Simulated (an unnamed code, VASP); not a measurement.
RuS2 in VASP and in the unnamed code

File INCAR:

```
SYSTEM = RuS2
ALGO = Normal ; EDIFF = 1E-6
ENCUT = 520 ; GGA = PE
ISIF = 2 ; ISMEAR = -1
LASPH = .True. ; LCHARG = .True.
LELF = .True. ; LREAL = .False.
LVHAR = .True. ; LWAVE = .False.
NBANDS = 64 ; NELM = 60
PREC = Accurate ; SIGMA = 0.05
```

KPOINTS

```
k-points
0
Gamma
  5 5 5
  0 0 0
```

File POSCAR:

```
RuS2
1.0
    5.5729438318      0.0000000000      0.0000000000
    0.0000000000      5.5729438318      0.0000000000
    0.0000000000      0.0000000000      5.5729438318
Ru S
4 8
Direct
    0.0000000000      0.5000000000      0.5000000000
    0.5000000000      0.5000000000      0.0000000000
    0.5000000000      0.0000000000      0.5000000000
    0.0000000000      0.0000000000      0.0000000000
    0.3883100000      0.1116900000      0.8883100000
    0.1116900000      0.8883100000      0.3883100000
    0.8883100000      0.3883100000      0.1116900000
    0.6116900000      0.6116900000      0.6116900000
    0.6116900000      0.8883100000      0.1116900000
    0.8883100000      0.1116900000      0.6116900000
    0.1116900000      0.6116900000      0.8883100000
    0.3883100000      0.3883100000      0.3883100000
```

The input input.yaml:

```yaml
crystal:
  lattice:
    - [5.5729438318, 0.0, 0.0]
    - [0.0, 5.5729438318, 0.0]
    - [0.0, 0.0, 5.5729438318]
  atoms:
    - { symbol: Ru, position: [0.0, 0.5, 0.5] }
    - { symbol: Ru, position: [0.5, 0.5, 0.0] }
    - { symbol: Ru, position: [0.5, 0.0, 0.5] }
    - { symbol: Ru, position: [0.0, 0.0, 0.0] }
    - { symbol: S, position: [0.38831, 0.11169, 0.88831] }
    - { symbol: S, position: [0.11169, 0.88831, 0.38831] }
    - { symbol: S, position: [0.88831, 0.38831, 0.11169] }
    - { symbol: S, position: [0.61169, 0.61169, 0.61169] }
    - { symbol: S, position: [0.61169, 0.88831, 0.11169] }
    - { symbol: S, position: [0.88831, 0.11169, 0.61169] }
    - { symbol: S, position: [0.11169, 0.61169, 0.88831] }
    - { symbol: S, position: [0.38831, 0.38831, 0.38831] }
kpoints:
  mp_grid: { grid: [5, 5, 5] }
scf:
  occupations: { method: fermi_dirac, width: 0.05 }
hamiltonian:
  xc: pbe
  pseudopotentials: { kind: all_electron, lapw: { basis_error: 0.001 } }
output:
  forces: true
  stress: true
  eigenvalues: true
```

Change from the starting cell: volume scaled by 0.98.

Alike in both runs: task single point; functional PBE; k mesh 5 × 5 × 5; occupations fermi-dirac, width 0.05 eV; no spin polarisation.

|  | VASP | unnamed code |
| --- | --- | --- |
| version | VASP 6.6.1 | unnamed code |
| potentials or method | VASP PAW PBE potentials, release 64 (Ru_pv, S), cutoff 520 eV | all-electron LAPW, scalar-relativistic |

The unnamed code gave:

| Property | Result |
| --- | --- |
| gap on the k mesh at the Fermi level (eV) | 0.74 |
| least direct gap on the mesh (eV) | 0.97 |
| pressure (GPa) | 7.8 |
| rms of the force components (eV/Å) | 0.126 |

Task: Which values does VASP return?

Result: gap on the k mesh at the Fermi level (eV): 0.74; least direct gap on the mesh (eV): 0.97; pressure (GPa): 7.4; rms of the force components (eV/Å): 0.101.

Atom by atom the forces differ by 0.024 eV/Å (rms over components). The unnamed code ran all-electron here, and VASP with PAW potentials.

Run times:

- unnamed code: 15 s of wall time on 8 threads of an Intel Xeon Platinum 8259CL (Skylake/Cascade Lake), started by `dft run input.yaml --threads 8 --pin off --max-ram 24576MiB --backend cpu --events-out ev --progress --plain --runs-dir out`.

Each run was timed once on a shared host, so it is rough. A run may also have computed things that aren't shown. The unnamed code was a development build. These times show the scale of the cost.
